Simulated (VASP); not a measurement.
# CsI (Fm-3m) in VASP: single point with revpbe exchange, lda correlation

Aim: the single point of CsI with revpbe exchange, lda correlation.

All numbers are computed with VASP 6.6.1; they aren't measurements. Logs are shortened: lines on timing, memory, paths and dates and some standing lists are left out, and cuts for length are marked.

## 1. The cell of the first run

Symmetry: Fm-3m, No. 225, cubic system. The conventional cell has a = 7.810 Å, b = 7.810 Å, c = 7.810 Å, α = 90.00°, β = 90.00°, γ = 90.00°. Cs (site symmetry m-3m) has 6 I at 3.91 Å within 5.1 Å. I (site symmetry m-3m) has 6 Cs at 3.91 Å within 5.1 Å.

## 2. Single point, revpbe exchange, lda correlation

INCAR

```
  PREC = Accurate
  ENCUT = 500
  EDIFF = 1E-6
  ISMEAR = 0
  SIGMA = 0.01
  LREAL = False
  LASPH = True
  NELM = 120
  ALGO = Normal
  ISIF = 2
  LWAVE = False
  LCHARG = True
  GGA = LIBXC
  LIBXC1 = GGA_X_PBE_R
  LIBXC2 = LDA_C_PW
  LELF = True
  LVHAR = True
  NBANDS = 15
  GGA_COMPAT = False
```

KPOINTS

```
Automatic mesh
0
Gamma
  6 6 6
```

POSCAR

```
CsI
1.0
    0.0000000000      3.9050812500      3.9050812500
    3.9050812500      0.0000000000      3.9050812500
    3.9050812500      3.9050812500      0.0000000000
Cs I
1 1
Direct
    0.0000000000      0.0000000000      0.0000000000
    0.5000000000      0.5000000000      0.5000000000
```

Potentials or basis: VASP PAW PBE potentials, release 64 (Cs_sv, I).

Launch:

```sh
$ cat potpaw_PBE.64/Cs_sv/POTCAR potpaw_PBE.64/I/POTCAR > POTCAR
$ mpirun -np 1 vasp_std > vasp.out
```

OUTCAR:

```text
PREC = Accurate
   ENCUT = 500
   EDIFF = 1E-6
   ISMEAR = 0
   LREAL = False
   LASPH = True
   NELM = 120
   ISIF = 2
   GGA = LIBXC

 ion  position               nearest neighbor table
   1  0.000  0.000  0.000-
   2  0.500  0.500  0.500-

  LATTYP: Found a face centered cubic cell.
 ALAT       =     7.8101625000

  Lattice vectors:

 A1 = (   0.0000000000,   3.9050812500,   3.9050812500)
 A2 = (   3.9050812500,   0.0000000000,   3.9050812500)
 A3 = (   3.9050812500,   3.9050812500,   0.0000000000)

Analysis of symmetry for initial positions (statically):
=====================================================================
 Subroutine PRICEL returns:
 Original cell was already a primitive cell.

 Routine SETGRP: Setting up the symmetry group for a
 face centered cubic supercell.

 Subroutine GETGRP returns: Found 48 space group operations
 (whereof 48 operations were pure point group operations)
 out of a pool of 48 trial point group operations.

The static configuration has the point symmetry O_h .

Analysis of symmetry for dynamics (positions and initial velocities):
=====================================================================
 Subroutine PRICEL returns:
 Original cell was already a primitive cell.

 Routine SETGRP: Setting up the symmetry group for a
 face centered cubic supercell.

 Subroutine GETGRP returns: Found 48 space group operations
 (whereof 48 operations were pure point group operations)
 out of a pool of 48 trial point group operations.

The dynamic configuration has the point symmetry O_h .

 Subroutine INISYM returns: Found 48 space group operations
 (whereof 48 operations are pure point group operations),
 and found     1 'primitive' translations

----------------------------------------------------------------------------------------

                                     Primitive cell

  volume of cell :     119.1023

  direct lattice vectors                    reciprocal lattice vectors
     0.000000000  3.905081250  3.905081250    -0.128038309  0.128038309  0.128038309
     3.905081250  0.000000000  3.905081250     0.128038309 -0.128038309  0.128038309
     3.905081250  3.905081250  0.000000000     0.128038309  0.128038309 -0.128038309

  length of vectors
     5.522618866  5.522618866  5.522618866     0.221768857  0.221768857  0.221768857

  position of ions in fractional coordinates (direct lattice)
     0.000000000  0.000000000  0.000000000
     0.500000000  0.500000000  0.500000000
[... 77 lines left out ...]
   TEBEG  =    0.0;   TEEND  =   0.0 temperature during run
   PSTRESS=    0.0 pullay stress
   NELECT =      16.0000    total number of electrons
   NUPDOWN=      -1.0000    fix difference up-down
   EMIN   =  10.00;   EMAX   =-10.00  energy-range for DOS
   EFERMI =   0.00;   METHOD = LEGACY
   ISMEAR =     0;   SIGMA  =   0.01  broadening in eV -4-tet -1-fermi 0-gaus
   EFERMI_NEDOS =   21; number of points for ismear=-14 and -15
   IALGO  =     38    algorithm
   IMIX   =      4    mixing-type and parameters
     AMIX     =   0.40;   BMIX     =  1.00
     AMIX_MAG =   1.60;   BMIX_MAG =  1.00
  volume/ion in A,a.u.               =      59.55       401.87
  Fermi-wavevector in a.u.,A,eV,Ry     =   0.838445  1.584432  9.564767  0.702991
  Thomas-Fermi vector in A             =   1.952501
   LORBIT       =      0    0 simple, 1 ext, 2 COOP (PROOUT), +10 PAW based schemes
   GGA     = LIBXC    functional components
   LHFCALC =     F    Hartree Fock is set to
   AEXX    =    0.0000 exact exchange contribution
   IVDW    =     0    specifies the selected vdW correction
   LEPSILON=     F    determine dielectric tensor
   LRPA    =     F    only Hartree local field effects (RPA)
 non-spin polarized calculation
 Gauss-broadening in eV      SIGMA  =   0.01
  energy-cutoff  :      500.00
  volume of cell :      119.10
 maximum number of plane-waves:      3044
   NGX = 21   NGY = 21   NGZ = 21

 number of electron      15.9999997 magnetization

 Free energy of the ion-electron system (eV)
  ---------------------------------------------------
  ext. energy  EPLUGINS =         0.00000000
  ---------------------------------------------------
  free energy    TOTEN  =        -4.76435650 eV

  energy without entropy =       -4.76435650  energy(sigma->0) =       -4.76435650

 E-fermi :  -0.6971     XC(G=0):  -6.4789

 val. band max:       -0.7455116084   @ k =   0.0000   0.0000   0.0000
 cond. band min:       3.4979719261   @ k =   0.0000   0.0000   0.0000
 fundamental gap:      4.2434835344
 Fermi energy:        -0.6970860425

 k-point     1 :       0.0000    0.0000    0.0000
  band No.  band energies     occupation
      1     -20.8862      2.00000
      2     -10.9464      2.00000
      3      -7.6440      2.00000
      4      -7.6440      2.00000
      5      -7.6440      2.00000
      6      -0.7455      2.00000
      7      -0.7455      2.00000
      8      -0.7455      2.00000
      9       3.4980      0.00000
     10       5.0923      0.00000
     11       5.0923      0.00000
     12       5.0923      0.00000
     13       5.6276      0.00000
     14       5.6276      0.00000
[... 257 lines left out ...]
      2     -10.9334      2.00000
      3      -7.7642      2.00000
      4      -7.7221      2.00000
      5      -7.6446      2.00000
      6      -1.0633      2.00000
      7      -0.9889      2.00000
      8      -0.9001      2.00000
      9       4.5558      0.00000
     10       5.8770      0.00000
     11       5.9807      0.00000
     12       6.4268      0.00000
     13       7.1330      0.00000
     14       7.5739      0.00000
     15       8.5891      0.00000

------------------------ aborting loop because EDIFF is reached ----------------------------------------

  FORCE on cell =-STRESS in cart. coord.  units (eV):
  Direction    XX          YY          ZZ          XY          YZ          ZX
  --------------------------------------------------------------------------------------
  -------------------------------------------------------------------------------------
  Total        1.4934565      1.4934565      1.4934565      0.0000000     -0.0000000      0.0000000
  in kB       20.0901384     20.0901384     20.0901384      0.0000000     -0.0000000      0.0000000
  external PRESSURE =      20.0901384 kB  Pullay stress =       0.0000000 kB

 VOLUME and BASIS-vectors are now :
 -----------------------------------------------------------------------------
  energy-cutoff  :      500.00
  volume of cell :      119.10
      direct lattice vectors                 reciprocal lattice vectors
     0.000000000  3.905081250  3.905081250    -0.128038309  0.128038309  0.128038309
     3.905081250  0.000000000  3.905081250     0.128038309 -0.128038309  0.128038309
     3.905081250  3.905081250  0.000000000     0.128038309  0.128038309 -0.128038309

 POSITION                                       TOTAL-FORCE (eV/Angst)
 -----------------------------------------------------------------------------------
      0.00000      0.00000      0.00000         0.000000      0.000000      0.000000
      3.90508      3.90508      3.90508        -0.000000     -0.000000     -0.000000
 -----------------------------------------------------------------------------------
    total drift:                                0.000000     -0.000000     -0.000000

  FREE ENERGIE OF THE ION-ELECTRON SYSTEM (eV)
  ---------------------------------------------------
  free  energy   TOTEN  =        -4.7643564964 eV

  energy  without entropy=       -4.7643564964  energy(sigma->0) =       -4.76435650
```

OSZICAR:

```text
N       E                     dE             d eps       ncg     rms          rms(c)
DAV:   1     0.893367604155E+02    0.89337E+02   -0.55263E+03   480   0.817E+02
DAV:   2     0.271502813371E+01   -0.86622E+02   -0.79161E+02   737   0.134E+02
DAV:   3    -0.487531511048E+01   -0.75903E+01   -0.75632E+01   634   0.455E+01
DAV:   4    -0.499464268522E+01   -0.11933E+00   -0.11932E+00   595   0.699E+00
DAV:   5    -0.499617013460E+01   -0.15274E-02   -0.15274E-02   679   0.827E-01    0.181E+00
DAV:   6    -0.477706007347E+01    0.21911E+00   -0.24280E-01   571   0.188E+00    0.125E+00
DAV:   7    -0.475072026663E+01    0.26340E-01   -0.21143E-01   613   0.178E+00    0.895E-01
DAV:   8    -0.476491586218E+01   -0.14196E-01   -0.19808E-02   480   0.917E-01    0.264E-01
DAV:   9    -0.476422416641E+01    0.69170E-03   -0.10823E-03   606   0.143E-01    0.115E-01
DAV:  10    -0.476438227967E+01   -0.15811E-03   -0.70854E-04   480   0.170E-01    0.973E-02
DAV:  11    -0.476435870543E+01    0.23574E-04   -0.35712E-05   634   0.305E-02    0.397E-02
DAV:  12    -0.476435708435E+01    0.16211E-05   -0.78494E-06   536   0.130E-02    0.456E-03
DAV:  13    -0.476435649635E+01    0.58800E-06   -0.20892E-06   592   0.617E-03
   1 F= -.47643565E+01 E0= -.47643565E+01  d E =-.512479E-14
```

Run time: 54 s. Hardware: 1 thread of Intel Xeon 8259CL, shared host; peak memory 0.25 GiB.

Results:

| Quantity | Value |
| --- | --- |
| Free energy | -4.7644 eV |
| Pressure | 2.0 GPa |
| Band gap on the k mesh | 4.24 eV |

Caveat: the PAW data sets were made with another functional, which shifts forces and pressure a little; spin-orbit coupling is left out, which moves the levels of the heavy elements. A k mesh can miss the band edges.
